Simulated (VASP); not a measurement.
Write the native input for VASP 6.6.1 that does the following.

```
Task                   : single point
Functional             : LDA
Potentials or basis    : VASP PAW LDA potentials, release 64 (Te, Pt)
Cutoff                 : 500 eV
k mesh                 : 6 × 6 × 4
Occupations            : gaussian, width 0.1 eV
Spin                   : no spin polarisation
Dipole correction      : no
Further INCAR settings : ALGO = Normal; EDIFF = 1e-06; NBANDS = 24
```

The structure of TePt lies in POSCAR:

```
TePt
1.0
    4.2020777524      0.0000000000      0.0000000000
   -2.1010388762      3.6391060823      0.0000000000
    0.0000000000      0.0000000000      5.4920732416
Te Pt
2 2
Direct
    0.3333333333      0.6666666667      0.2500000000
    0.6666666667      0.3333333333      0.7500000000
    0.0000000000      0.0000000000      0.0000000000
    0.0000000000      0.0000000000      0.5000000000
```

The input as run:

INCAR

```
ALGO     = Normal         # electronic algorithm
EDIFF    = 1E-6           # SCF threshold, eV
ENCUT    = 500            # plane-wave cutoff, eV
GGA_COMPAT= F            
ISIF     = 2              # what is computed and relaxed
ISMEAR   = 0              # smearing method
LASPH    = T              # aspherical terms in the spheres
LCHARG   = F              # write CHGCAR
LREAL    = F              # projectors in reciprocal space
LWAVE    = F              # write WAVECAR
NBANDS   = 24             # bands
NELM     = 120            # most SCF steps
PREC     = Accurate       # precision mode
SIGMA    = 0.1            # smearing width, eV
```

KPOINTS

```
k-points
0
Gamma
  6 6 4
```

Potentials or basis: VASP PAW LDA potentials, release 64 (Te, Pt).

Run with:

```console
$ cat potpaw_LDA.64/Te/POTCAR potpaw_LDA.64/Pt/POTCAR > POTCAR
$ mpirun -np 1 vasp_std > vasp.out
```

Results of the run:

- Pressure: 0.2 GPa
- Band gap on the k mesh: zero (bands 16 and 17 overlap by 1.43 eV)

Caveat: spin-orbit coupling is left out, which moves the levels of the heavy elements.

Wall time 32 s on 1 thread of Intel Xeon 8481C, on a shared host, peak memory 0.18 GiB.
